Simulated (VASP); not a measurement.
# BeTe2 (Pnnm) in VASP: single point with PBE

Aim: the single point of BeTe2 with PBE.

Program: VASP 6.6.1. These are calculated values, not measurements. Logs are shortened: lines on timing, memory, paths and dates and some standing lists are left out, and cuts for length are marked.

### 1 The cell of the first run

The structure is orthorhombic, space group Pnnm (No. 58). Conventional cell: a = 5.393 Å, b = 6.622 Å, c = 3.960 Å, α = 90.00°, β = 90.00°, γ = 90.00°. Be (site symmetry 2/m) has 6 Te at 2.66 to 2.70 Å within 3.5 Å. Within 3.7 Å of Te (site symmetry m) lie 3 Be at 2.66 to 2.70 Å and 6 Te at 2.87 to 3.70 Å.

### 2 Single point, PBE

Input file INCAR:

```
SYSTEM = BeTe2
  PREC = Accurate
  ENCUT = 600
  EDIFF = 1E-6
  ISMEAR = 0
  SIGMA = 0.2
  LREAL = .False.
  LASPH = .True.
  NELM = 120
  ALGO = Normal
  ISIF = 2
  LWAVE = .False.
  LCHARG = .False.
  GGA = PE
  NBANDS = 23
  GGA_COMPAT = .False.
```

Input file KPOINTS:

```
Automatic mesh
0
Gamma
  3 3 4
  0 0 0
```

Input file POSCAR:

```
BeTe2
1.0
    5.3930656373      0.0000000000      0.0000000000
    0.0000000000      6.6224867222      0.0000000000
    0.0000000000      0.0000000000      3.9597425196
Be Te
2 4
Direct
    0.5000000000      0.5000000000      0.5000000000
    0.0000000000      0.0000000000      0.0000000000
    0.2877386838      0.8687979202      0.5000000000
    0.7122613162      0.1312020798      0.5000000000
    0.7877386838      0.6312020798      0.0000000000
    0.2122613162      0.3687979202      0.0000000000
```

Potentials or basis: VASP PAW PBE potentials, release 64 (Be, Te).

Run with:

```
$ cat potpaw_PBE.64/Be/POTCAR potpaw_PBE.64/Te/POTCAR > POTCAR
$ mpirun -np 1 vasp_std > vasp.out
```

OUTCAR:

```text
SYSTEM = BeTe2
   PREC = Accurate
   ENCUT = 600
   EDIFF = 1E-6
   ISMEAR = 0
   LREAL = .False.
   LASPH = .True.
   NELM = 120
   ISIF = 2
   GGA = PE

 ion  position               nearest neighbor table
   1  0.500  0.500  0.500-   5 2.66   6 2.66   5 2.66   6 2.66   3 2.70   4 2.70
   2  0.000  0.000  0.000-   3 2.66   4 2.66   3 2.66   4 2.66   5 2.70   6 2.70
   3  0.288  0.869  0.500-   2 2.66   2 2.66   1 2.70   4 2.87   4 3.56
   4  0.712  0.131  0.500-   2 2.66   2 2.66   1 2.70   3 2.87   3 3.56
   5  0.788  0.631  0.000-   1 2.66   1 2.66   2 2.70   6 2.87   6 3.56
   6  0.212  0.369  0.000-   1 2.66   1 2.66   2 2.70   5 2.87   5 3.56

  LATTYP: Found a simple orthorhombic cell.
 ALAT       =     3.9597425196
 B/A-ratio  =     1.3619738179
 C/A-ratio  =     1.6724538753

  Lattice vectors:

 A1 = (   0.0000000000,   0.0000000000,   3.9597425196)
 A2 = (   5.3930656373,   0.0000000000,   0.0000000000)
 A3 = (   0.0000000000,   6.6224867222,   0.0000000000)

Analysis of symmetry for initial positions (statically):
=====================================================================
 Subroutine PRICEL returns:
 Original cell was already a primitive cell.

 Routine SETGRP: Setting up the symmetry group for a
 simple orthorhombic supercell.

 Subroutine GETGRP returns: Found  8 space group operations
 (whereof  4 operations were pure point group operations)
 out of a pool of  8 trial point group operations.

The static configuration has the point symmetry C_2h.
 The point group associated with its full space group is D_2h.

Analysis of symmetry for dynamics (positions and initial velocities):
=====================================================================
 Subroutine PRICEL returns:
 Original cell was already a primitive cell.

 Routine SETGRP: Setting up the symmetry group for a
 simple orthorhombic supercell.

 Subroutine GETGRP returns: Found  8 space group operations
 (whereof  4 operations were pure point group operations)
 out of a pool of  8 trial point group operations.

The dynamic configuration has the point symmetry C_2h.
 The point group associated with its full space group is D_2h.

 Subroutine INISYM returns: Found  8 space group operations
 (whereof  4 operations are pure point group operations),
 and found     1 'primitive' translations

----------------------------------------------------------------------------------------

                                     Primitive cell

  volume of cell :     141.4242

  direct lattice vectors                    reciprocal lattice vectors
     5.393065637  0.000000000  0.000000000     0.185423295  0.000000000  0.000000000
     0.000000000  6.622486722  0.000000000     0.000000000  0.151000680  0.000000000
     0.000000000  0.000000000  3.959742520     0.000000000  0.000000000  0.252541673

  length of vectors
     5.393065637  6.622486722  3.959742520     0.185423295  0.151000680  0.252541673

  position of ions in fractional coordinates (direct lattice)
     0.500000000  0.500000000  0.500000000
     0.000000000  0.000000000  0.000000000
     0.287738684  0.868797920  0.500000000
     0.712261316  0.131202080  0.500000000
     0.787738684  0.631202080  0.000000000
     0.212261316  0.368797920  0.000000000

  ion indices of the primitive-cell ions
   primitive index   ion index
                 1           1
                 2           2
                 3           3
                 4           4
                 5           5
                 6           6

----------------------------------------------------------------------------------------

 KPOINTS: Automatic mesh

Automatic generation of k-mesh.
 Grid dimensions read from file:
 generate k-points for:    3    3    4

 Generating k-lattice:

  Cartesian coordinates                     Fractional coordinates (reciprocal lattice)
     0.061807765  0.000000000  0.000000000     0.333333333  0.000000000  0.000000000
     0.000000000  0.050333560  0.000000000     0.000000000  0.333333333  0.000000000
     0.000000000  0.000000000  0.063135418     0.000000000  0.000000000  0.250000000

  Length of vectors
     0.061807765  0.050333560  0.063135418

  Shift w.r.t. Gamma in fractional coordinates (k-lattice)
     0.000000000  0.000000000  0.000000000

 Subroutine IBZKPT returns following result:
 ===========================================

 Found     12 irreducible k-points:

 Following reciprocal coordinates:
            Coordinates               Weight
  0.000000  0.000000  0.000000      1.000000
  0.333333  0.000000  0.000000      2.000000
  0.000000  0.333333  0.000000      2.000000
  0.333333  0.333333  0.000000      4.000000
  0.000000  0.000000  0.250000      2.000000
  0.333333  0.000000  0.250000      4.000000
  0.000000  0.333333  0.250000      4.000000
  0.333333  0.333333  0.250000      8.000000
  0.000000  0.000000  0.500000      1.000000
  0.333333  0.000000  0.500000      2.000000
  0.000000  0.333333  0.500000      2.000000
  0.333333  0.333333  0.500000      4.000000
   k-points           NKPTS =     12   k-points in BZ     NKDIM =     12   number of bands    NBANDS=     23
   number of dos      NEDOS =    301   number of ions     NIONS =      6
   total plane-waves  NPLWV =  82944
   dimension x,y,z NGX =    48 NGY =   54 NGZ =   32
   dimension x,y,z NGXF=    96 NGYF=  108 NGZF=   64
   ions per type =               2   4
   NGX,Y,Z   is equivalent  to a cutoff of  14.80, 13.56, 13.43 a.u.
   NGXF,Y,Z  is equivalent  to a cutoff of  29.59, 27.11, 26.87 a.u.
 SYSTEM =  BeTe2
   PREC   = accura    normal or accurate (medium, high low for compatibility)
   ISTART =      0    job   : 0-new  1-cont  2-samecut
   ICHARG =      2    charge: 1-file 2-atom 10-const
   ISPIN  =      1    spin polarized calculation?
   LNONCOLLINEAR =      F non collinear calculations
   LSORBIT =      F    spin-orbit coupling
   LASPH  =      T    aspherical Exc in radial PAW
   ENCUT  =  600.0 eV  44.10 Ry    6.64 a.u.  10.77 13.23  7.91*2*pi/ulx,y,z
   NELM   =    120;   NELMIN=  2; NELMDL= -5     # of ELM steps
   EDIFF  = 0.1E-05   stopping-criterion for ELM
   LREAL  =      F    real-space projection
   EDIFFG = 0.1E-04   stopping-criterion for IOM
   NSW    =      0    number of steps for IOM
   IBRION =     -1    ionic relax: 0-MD 1-quasi-New 2-CG
   NFREE  =      0    steps in history (QN), initial steepest desc. (CG)
   ISIF   =      2    stress and relaxation
   ISYM   =      2    0-nonsym 1-usesym 2-fastsym
   POTIM  = 0.5000    time-step for ionic-motion
   TEBEG  =    0.0;   TEEND  =   0.0 temperature during run
   PSTRESS=    0.0 pullay stress
   NELECT =      28.0000    total number of electrons
   NUPDOWN=      -1.0000    fix difference up-down
   EMIN   =  10.00;   EMAX   =-10.00  energy-range for DOS
   EFERMI =   0.00;   METHOD = LEGACY
   ISMEAR =     0;   SIGMA  =   0.20  broadening in eV -4-tet -1-fermi 0-gaus
   EFERMI_NEDOS =   21; number of points for ismear=-14 and -15
   IALGO  =     38    algorithm
   IMIX   =      4    mixing-type and parameters
     AMIX     =   0.40;   BMIX     =  1.00
     AMIX_MAG =   1.60;   BMIX_MAG =  1.00
  volume/ion in A,a.u.               =      23.57       159.06
  Fermi-wavevector in a.u.,A,eV,Ry     =   0.954156  1.803094 12.386942  0.910415
  Thomas-Fermi vector in A             =   2.082877
   LORBIT       =      0    0 simple, 1 ext, 2 COOP (PROOUT), +10 PAW based schemes
   GGA     = PE    functional components
   LHFCALC =     F    Hartree Fock is set to
   AEXX    =    0.0000 exact exchange contribution
   IVDW    =     0    specifies the selected vdW correction
   LEPSILON=     F    determine dielectric tensor
   LRPA    =     F    only Hartree local field effects (RPA)
 non-spin polarized calculation
 Gauss-broadening in eV      SIGMA  =   0.20
  energy-cutoff  :      600.00
  volume of cell :      141.42
 maximum number of plane-waves:      4732
 NGX is ok and might be reduce to    48

 number of electron      27.9999998 magnetization

 Free energy of the ion-electron system (eV)
  ---------------------------------------------------
  ext. energy  EPLUGINS =         0.00000000
  ---------------------------------------------------
  free energy    TOTEN  =       -19.89598138 eV

  energy without entropy =      -19.86710196  energy(sigma->0) =      -19.88154167

 E-fermi :   7.1599     XC(G=0):  -9.6849

 val. band max:        7.0638884203   @ k =   0.0000   0.3333   0.0000
 cond. band min:       7.2281166203   @ k =   0.0000   0.3333   0.5000
 fundamental gap:      0.1642282000
 Fermi energy:         7.1599389256

 k-point     1 :       0.0000    0.0000    0.0000
  band No.  band energies     occupation
      1      -6.6032      2.00000
      2      -4.5960      2.00000
      3      -3.9211      2.00000
      4      -3.3061      2.00000
      5       0.7513      2.00000
      6       2.5872      2.00000
[... 15 lines left out ...]
     22      11.8458      0.00000
     23      12.3199      0.00000

 k-point     2 :       0.3333    0.0000    0.0000
  band No.  band energies     occupation
      1      -6.1217      2.00000
      2      -4.9156      2.00000
      3      -3.9762      2.00000
      4      -3.8973      2.00000
      5       1.0186      2.00000
      6       1.0847      2.00000
[... 15 lines left out ...]
     22      11.4061      0.00000
     23      11.4731      0.00000

 k-point     3 :       0.0000    0.3333    0.0000
  band No.  band energies     occupation
      1      -6.3072      2.00000
      2      -5.4785      2.00000
      3      -3.3406      2.00000
      4      -3.2349      2.00000
      5       1.0792      2.00000
      6       1.9392      2.00000
[... 15 lines left out ...]
     22      11.6324      0.00000
     23      11.7943      0.00000
[... 183 lines left out ...]
 k-point    11 :       0.0000    0.3333    0.5000
  band No.  band energies     occupation
      1      -5.2271      2.00000
      2      -5.2271      2.00000
      3      -3.1333      2.00000
      4      -3.1333      2.00000
      5       1.3088      2.00000
      6       1.3088      2.00000
[... 15 lines left out ...]
     22      12.0259      0.00000
     23      12.7685      0.00000

 k-point    12 :       0.3333    0.3333    0.5000
  band No.  band energies     occupation
      1      -4.9067      2.00000
      2      -4.9008      2.00000
      3      -3.5824      2.00000
      4      -3.5673      2.00000
      5       0.8552      2.00000
      6       0.9223      2.00000
[... 15 lines left out ...]
     22      12.1747      0.00000
     23      13.0402      0.00000

------------------------ aborting loop because EDIFF is reached ----------------------------------------

  FORCE on cell =-STRESS in cart. coord.  units (eV):
  Direction    XX          YY          ZZ          XY          YZ          ZX
  --------------------------------------------------------------------------------------
  -------------------------------------------------------------------------------------
  Total        0.0507579      0.2773320     -0.3139820      0.0000000      0.0000000      0.0000000
  in kB        0.5750302      3.1418596     -3.5570630      0.0000000      0.0000000      0.0000000
  external PRESSURE =       0.0532756 kB  Pullay stress =       0.0000000 kB

 VOLUME and BASIS-vectors are now :
 -----------------------------------------------------------------------------
  energy-cutoff  :      600.00
  volume of cell :      141.42
      direct lattice vectors                 reciprocal lattice vectors
     5.393065637  0.000000000  0.000000000     0.185423295  0.000000000  0.000000000
     0.000000000  6.622486722  0.000000000     0.000000000  0.151000680  0.000000000
     0.000000000  0.000000000  3.959742520     0.000000000  0.000000000  0.252541673

 POSITION                                       TOTAL-FORCE (eV/Angst)
 -----------------------------------------------------------------------------------
      2.69653      3.31124      1.97987         0.000000      0.000000      0.000000
      0.00000      0.00000      0.00000         0.000000      0.000000      0.000000
      1.55179      5.75360      1.97987        -0.019745      0.023405     -0.000000
      3.84127      0.86888      1.97987         0.019745     -0.023405      0.000000
      4.24833      4.18013      0.00000        -0.019745     -0.023405      0.000000
      1.14474      2.44236      0.00000         0.019745      0.023405      0.000000
 -----------------------------------------------------------------------------------
    total drift:                               -0.000000      0.000000     -0.000000

  FREE ENERGIE OF THE ION-ELECTRON SYSTEM (eV)
  ---------------------------------------------------
  free  energy   TOTEN  =       -19.8959813815 eV

  energy  without entropy=      -19.8671019586  energy(sigma->0) =      -19.88154167
```

Run time: 40 s. Hardware: 1 thread of Intel Xeon 8481C, shared host; peak memory 0.27 GiB.

Results:

- Free energy: -19.8960 eV
- Pressure: 0.0 GPa
- Largest force: 0.031 eV/Å
- Band gap on the k mesh: zero (bands 14 and 15 overlap by 0.34 eV)

Forces in eV/Å, atoms in the order of the input:
```
Be   0.000  0.000  0.000
Be   0.000  0.000  0.000
Te  -0.020  0.023  0.000
Te   0.020 -0.023  0.000
Te  -0.020 -0.023  0.000
Te   0.020  0.023  0.000
```

Levels at points of the mesh, in eV from the Fermi level:
| k point | band 11 | band 12 | band 13 | band 14 | band 15 | band 16 | band 17 | band 18 |
| --- | --- | --- | --- | --- | --- | --- | --- | --- |
| (0.00, 0.00, 0.00) | -1.18 | -1.01 | -0.44 | 0.14 | 1.16 | 1.81 | 2.45 | 2.61 |
| (0.00, 0.00, 0.50) | -2.34 | -2.34 | -2.16 | -2.16 | -0.14 | -0.14 | 1.61 | 1.61 |

Caveat: the k points lie up to 0.40 Å⁻¹ apart; semilocal functionals underestimate gaps, and a narrow one can read as zero; spin-orbit coupling is left out, which moves the levels of the heavy elements.

The gap in the log of VASP goes by the Fermi energy; the results here count the filled bands.